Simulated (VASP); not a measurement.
# Sr2Sc (Fd-3m) in VASP: single point with PBE

Aim: the single point of Sr2Sc with PBE.

Program: VASP 6.6.1. These are calculated values, not measurements. Logs are shortened: lines on timing, memory, paths and dates and some standing lists are left out, and cuts for length are marked.

### 1 The cell of the first run

Symmetry: Fd-3m, No. 227, cubic system. Conventional cell: a = 8.781 Å, b = 8.781 Å, c = 8.781 Å, α = 90.00°, β = 90.00°, γ = 90.00°. Within 4.8 Å of Sc (site symmetry -43m) lie 12 Sr at 3.64 Å and 4 Sc at 3.80 Å. Within 4.1 Å of Sr (site symmetry -3m) lie 6 Sr at 3.10 Å and 6 Sc at 3.64 Å.

### 2 Single point, PBE

The input, POSCAR:

```
Sr2Sc
1.0
    0.0000000000      4.3904040000      4.3904040000
    4.3904040000      0.0000000000      4.3904040000
    4.3904040000      4.3904040000      0.0000000000
Sc Sr
2 4
Direct
    0.0000000000      0.0000000000      0.0000000000
    0.2500000000      0.2500000000      0.2500000000
    0.6250000000      0.6250000000      0.6250000000
    0.1250000000      0.6250000000      0.6250000000
    0.6250000000      0.6250000000      0.1250000000
    0.6250000000      0.1250000000      0.6250000000
```

The input, INCAR.step1:

```
SYSTEM = Sr2Sc
ALGO = Normal ; EDIFF = 1E-6
ENCUT = 400 ; GGA = PE
GGA_COMPAT = .FALSE. ; ISIF = 2
ISMEAR = -1 ; LASPH = .TRUE.
LCHARG = .TRUE. ; LMAXMIX = 4
LORBIT = 11 ; LREAL = .FALSE.
LWAVE = .FALSE. ; NBANDS = 40
NEDOS = 2001 ; NELM = 120
PREC = Accurate ; SIGMA = 0.1
```

The input, KPOINTS.step1:

```
k-points
0
G
  7 7 7
  0 0 0
```

The input, INCAR.step2:

```
SYSTEM = Sr2Sc
ALGO = Normal ; EDIFF = 1E-6
ENCUT = 400 ; GGA = PE
GGA_COMPAT = .FALSE. ; ICHARG = 11
ISIF = 2 ; ISMEAR = -5
LASPH = .TRUE. ; LCHARG = .FALSE.
LMAXMIX = 4 ; LORBIT = 11
LREAL = .FALSE. ; LWAVE = .FALSE.
NBANDS = 40 ; NEDOS = 1001
NELM = 120 ; PREC = Accurate
SIGMA = 0.1
```

The input, KPOINTS.step2:

```
k-points
0
G
  11 11 11
  0 0 0
```

Potentials or basis: VASP PAW PBE potentials, release 64 (Sc_sv, Sr_sv).

On the command line:

```bash
cat potpaw_PBE.64/Sc_sv/POTCAR potpaw_PBE.64/Sr_sv/POTCAR > POTCAR
cp INCAR.step1 INCAR
cp KPOINTS.step1 KPOINTS
mpirun -np 1 vasp_std > vasp.out
cp INCAR.step2 INCAR
cp KPOINTS.step2 KPOINTS
mpirun -np 1 vasp_std > vasp.out
```

OUTCAR:

```text
SYSTEM = Sr2Sc
   EDIFF = 1E-6
   ENCUT = 400
   GGA = PE
   ICHARG = 11
   ISIF = 2
   ISMEAR = -5
   LASPH = .TRUE.
   LORBIT = 11
   LREAL = .FALSE.
   NELM = 120
   PREC = Accurate

 ion  position               nearest neighbor table
   1  0.000  0.000  0.000-   3 3.64   5 3.64   6 3.64   3 3.64   4 3.64   5 3.64   3 3.64   4 3.64
                             6 3.64   4 3.64   5 3.64   6 3.64
   2  0.250  0.250  0.250-   4 3.64   5 3.64   6 3.64   3 3.64   4 3.64   6 3.64   3 3.64   4 3.64
                             5 3.64   3 3.64   5 3.64   6 3.64
   3  0.625  0.625  0.625-   4 3.10   5 3.10   6 3.10   5 3.10   6 3.10   4 3.10   1 3.64   2 3.64
                             1 3.64   2 3.64   1 3.64   2 3.64
   4  0.125  0.625  0.625-   3 3.10   5 3.10   6 3.10   3 3.10   5 3.10   6 3.10   2 3.64   1 3.64
                             1 3.64   2 3.64   2 3.64   1 3.64
   5  0.625  0.625  0.125-   3 3.10   3 3.10   4 3.10   6 3.10   6 3.10   4 3.10   1 3.64   2 3.64
                             1 3.64   2 3.64   1 3.64   2 3.64
   6  0.625  0.125  0.625-   3 3.10   5 3.10   3 3.10   4 3.10   5 3.10   4 3.10   2 3.64   1 3.64
                             2 3.64   2 3.64   1 3.64   1 3.64

  LATTYP: Found a face centered cubic cell.
 ALAT       =     8.7808080000

  Lattice vectors:

 A1 = (   0.0000000000,   4.3904040000,   4.3904040000)
 A2 = (   4.3904040000,   0.0000000000,   4.3904040000)
 A3 = (   4.3904040000,   4.3904040000,   0.0000000000)

Analysis of symmetry for initial positions (statically):
=====================================================================
 Subroutine PRICEL returns:
 Original cell was already a primitive cell.

 Routine SETGRP: Setting up the symmetry group for a
 face centered cubic supercell.

 Subroutine GETGRP returns: Found 48 space group operations
 (whereof 24 operations were pure point group operations)
 out of a pool of 48 trial point group operations.

The static configuration has the point symmetry T_d .
 The point group associated with its full space group is O_h .

Analysis of symmetry for dynamics (positions and initial velocities):
=====================================================================
 Subroutine PRICEL returns:
 Original cell was already a primitive cell.

 Routine SETGRP: Setting up the symmetry group for a
 face centered cubic supercell.

 Subroutine GETGRP returns: Found 48 space group operations
 (whereof 24 operations were pure point group operations)
 out of a pool of 48 trial point group operations.

The dynamic configuration has the point symmetry T_d .
 The point group associated with its full space group is O_h .

 Subroutine INISYM returns: Found 48 space group operations
 (whereof 24 operations are pure point group operations),
 and found     1 'primitive' translations

----------------------------------------------------------------------------------------

                                     Primitive cell

  volume of cell :     169.2558

  direct lattice vectors                    reciprocal lattice vectors
     0.000000000  4.390404000  4.390404000    -0.113884736  0.113884736  0.113884736
     4.390404000  0.000000000  4.390404000     0.113884736 -0.113884736  0.113884736
     4.390404000  4.390404000  0.000000000     0.113884736  0.113884736 -0.113884736

  length of vectors
     6.208968881  6.208968881  6.208968881     0.197254149  0.197254149  0.197254149

  position of ions in fractional coordinates (direct lattice)
     0.000000000  0.000000000  0.000000000
     0.250000000  0.250000000  0.250000000
     0.625000000  0.625000000  0.625000000
     0.125000000  0.625000000  0.625000000
     0.625000000  0.625000000  0.125000000
     0.625000000  0.125000000  0.625000000

  ion indices of the primitive-cell ions
   primitive index   ion index
                 1           1
                 2           2
                 3           3
                 4           4
                 5           5
                 6           6

----------------------------------------------------------------------------------------

 KPOINTS: k-points

Automatic generation of k-mesh.
 Grid dimensions read from file:
 generate k-points for:   11   11   11

 Generating k-lattice:

  Cartesian coordinates                     Fractional coordinates (reciprocal lattice)
    -0.010353158  0.010353158  0.010353158     0.090909091  0.000000000  0.000000000
     0.010353158 -0.010353158  0.010353158     0.000000000  0.090909091  0.000000000
     0.010353158  0.010353158 -0.010353158     0.000000000  0.000000000  0.090909091

  Length of vectors
     0.017932195  0.017932195  0.017932195

  Shift w.r.t. Gamma in fractional coordinates (k-lattice)
     0.000000000  0.000000000  0.000000000

 TETIRR: Found    201 inequivalent tetrahedra from     7986

 Subroutine IBZKPT returns following result:
 ===========================================

 Found     56 irreducible k-points:

 Following reciprocal coordinates:
            Coordinates               Weight
  0.000000  0.000000  0.000000      1.000000
  0.090909  0.000000  0.000000      8.000000
  0.181818  0.000000  0.000000      8.000000
  0.272727  0.000000  0.000000      8.000000
  0.363636  0.000000  0.000000      8.000000
  0.454545  0.000000  0.000000      8.000000
[... 16 lines left out ...]
 -0.272727  0.181818  0.000000     24.000000
 -0.181818  0.181818  0.000000     12.000000
 [... further k-points ...]
   k-points           NKPTS =     56   k-points in BZ     NKDIM =     56   number of bands    NBANDS=     40
   number of dos      NEDOS =   1001   number of ions     NIONS =      6
   total plane-waves  NPLWV =  74088
   dimension x,y,z NGX =    42 NGY =   42 NGZ =   42
   dimension x,y,z NGXF=    84 NGYF=   84 NGZF=   84
   ions per type =               2   4
   NGX,Y,Z   is equivalent  to a cutoff of  11.25, 11.25, 11.25 a.u.
   NGXF,Y,Z  is equivalent  to a cutoff of  22.49, 22.49, 22.49 a.u.
 SYSTEM =  Sr2Sc
   PREC   = accura    normal or accurate (medium, high low for compatibility)
   ISTART =      0    job   : 0-new  1-cont  2-samecut
   ICHARG =     11    charge: 1-file 2-atom 10-const
   ISPIN  =      1    spin polarized calculation?
   LNONCOLLINEAR =      F non collinear calculations
   LSORBIT =      F    spin-orbit coupling
   LASPH  =      T    aspherical Exc in radial PAW
   ENCUT  =  400.0 eV  29.40 Ry    5.42 a.u.  10.13 10.13 10.13*2*pi/ulx,y,z
   NELM   =    120;   NELMIN=  2; NELMDL=  0     # of ELM steps
   EDIFF  = 0.1E-05   stopping-criterion for ELM
   LREAL  =      F    real-space projection
   EDIFFG = 0.1E-04   stopping-criterion for IOM
   NSW    =      0    number of steps for IOM
   IBRION =     -1    ionic relax: 0-MD 1-quasi-New 2-CG
   NFREE  =      0    steps in history (QN), initial steepest desc. (CG)
   ISIF   =      2    stress and relaxation
   ISYM   =      2    0-nonsym 1-usesym 2-fastsym
   POTIM  = 0.5000    time-step for ionic-motion
   TEBEG  =    0.0;   TEEND  =   0.0 temperature during run
   PSTRESS=    0.0 pullay stress
   NELECT =      62.0000    total number of electrons
   NUPDOWN=      -1.0000    fix difference up-down
   EMIN   =  10.00;   EMAX   =-10.00  energy-range for DOS
   EFERMI =   0.00;   METHOD = LEGACY
   ISMEAR =    -5;   SIGMA  =   0.10  broadening in eV -4-tet -1-fermi 0-gaus
   EFERMI_NEDOS =   21; number of points for ismear=-14 and -15
   IALGO  =     38    algorithm
   IMIX   =      4    mixing-type and parameters
     AMIX     =   0.40;   BMIX     =  1.00
     AMIX_MAG =   1.60;   BMIX_MAG =  1.00
  volume/ion in A,a.u.               =      28.21       190.37
  Fermi-wavevector in a.u.,A,eV,Ry     =   1.171361  2.213552 18.668384  1.372088
  Thomas-Fermi vector in A             =   2.307806
   LORBIT       =     11    0 simple, 1 ext, 2 COOP (PROOUT), +10 PAW based schemes
   GGA     = PE    functional components
   LHFCALC =     F    Hartree Fock is set to
   AEXX    =    0.0000 exact exchange contribution
   IVDW    =     0    specifies the selected vdW correction
   LEPSILON=     F    determine dielectric tensor
   LRPA    =     F    only Hartree local field effects (RPA)
 non-spin polarized calculation
 Fermi weights with tetrahedron method with Bloechl corrections
  energy-cutoff  :      400.00
  volume of cell :      169.26
 maximum number of plane-waves:      3119
 NGX is ok and might be reduce to    42

 number of electron      61.9999999 magnetization

 Free energy of the ion-electron system (eV)
  ---------------------------------------------------
  ext. energy  EPLUGINS =         0.00000000
  ---------------------------------------------------
  free energy    TOTEN  =       -12.40994087 eV

  energy without entropy =      -12.40994087  energy(sigma->0) =      -12.40994087

 E-fermi :   3.8802     XC(G=0):  -9.5807

 val. band max:        3.8685625374   @ k =  -0.3636   0.4545   0.0909
 cond. band min:       3.8794814775   @ k =  -0.3636   0.1818   0.0000
 fundamental gap:      0.0109189401
 Fermi energy:         3.8801573099

 k-point     1 :       0.0000    0.0000    0.0000
  band No.  band energies     occupation
      1     -46.2176      2.00000
      2     -46.2127      2.00000
      3     -31.8435      2.00000
      4     -31.4153      2.00000
      5     -31.4153      2.00000
      6     -31.4153      2.00000
[... 32 lines left out ...]
     39       4.9825      0.00000
     40       6.0534      0.00000

 k-point     2 :       0.0909    0.0000    0.0000
  band No.  band energies     occupation
      1     -46.2175      2.00000
      2     -46.2126      2.00000
      3     -31.8374      2.00000
      4     -31.4222      2.00000
      5     -31.4154      2.00000
      6     -31.4154      2.00000
[... 939 lines left out ...]
  band No.  band energies     occupation
      1     -46.2168      2.00000
      2     -46.2133      2.00000
      3     -31.7840      2.00000
      4     -31.4814      2.00000
      5     -31.4159      2.00000
      6     -31.4156      2.00000
[... 32 lines left out ...]
     39       5.2673      0.00000
     40       5.9626      0.00000

 [... further k-points ...]

------------------------ aborting loop because EDIFF is reached ----------------------------------------

  FORCE on cell =-STRESS in cart. coord.  units (eV):
  Direction    XX          YY          ZZ          XY          YZ          ZX
  --------------------------------------------------------------------------------------
  -------------------------------------------------------------------------------------
  Total       12.8664685     12.8664685     12.8664685      0.0000000     -0.0000000     -0.0000000
  in kB      121.7941677    121.7941677    121.7941677      0.0000000     -0.0000000     -0.0000000
  external PRESSURE =     121.7941677 kB  Pullay stress =       0.0000000 kB

 VOLUME and BASIS-vectors are now :
 -----------------------------------------------------------------------------
  energy-cutoff  :      400.00
  volume of cell :      169.26
      direct lattice vectors                 reciprocal lattice vectors
     0.000000000  4.390404000  4.390404000    -0.113884736  0.113884736  0.113884736
     4.390404000  0.000000000  4.390404000     0.113884736 -0.113884736  0.113884736
     4.390404000  4.390404000  0.000000000     0.113884736  0.113884736 -0.113884736

 POSITION                                       TOTAL-FORCE (eV/Angst)
 -----------------------------------------------------------------------------------
      0.00000      0.00000      0.00000         0.000000      0.000000      0.000000
      2.19520      2.19520      2.19520        -0.000000     -0.000000     -0.000000
      5.48801      5.48801      5.48801        -0.000000     -0.000000      0.000000
      5.48801      3.29280      3.29280        -0.000000     -0.000000      0.000000
      3.29280      3.29280      5.48801        -0.000000     -0.000000      0.000000
      3.29280      5.48801      3.29280        -0.000000     -0.000000      0.000000
 -----------------------------------------------------------------------------------
    total drift:                                0.000000      0.000000      0.000000

  FREE ENERGIE OF THE ION-ELECTRON SYSTEM (eV)
  ---------------------------------------------------
  free  energy   TOTEN  =       -12.4099408654 eV

  energy  without entropy=      -12.4099408654  energy(sigma->0) =      -12.40994087

 total charge

# of ion       s       p       d       tot
------------------------------------------
    1        2.263   6.095   0.865   9.222
    2        2.263   6.095   0.865   9.222
    3        2.098   5.688   0.464   8.250
    4        2.098   5.688   0.464   8.250
    5        2.098   5.688   0.464   8.250
    6        2.098   5.688   0.464   8.250
--------------------------------------------------
tot         12.916  34.941   3.587  51.443
```

It took 5.2 min on 1 thread of Intel Xeon 8481C, shared host; peak memory 0.37 GiB.

What came out:

```
Valence electrons inside the program's atomic spheres : Sc 9.22; Sr 8.25
```
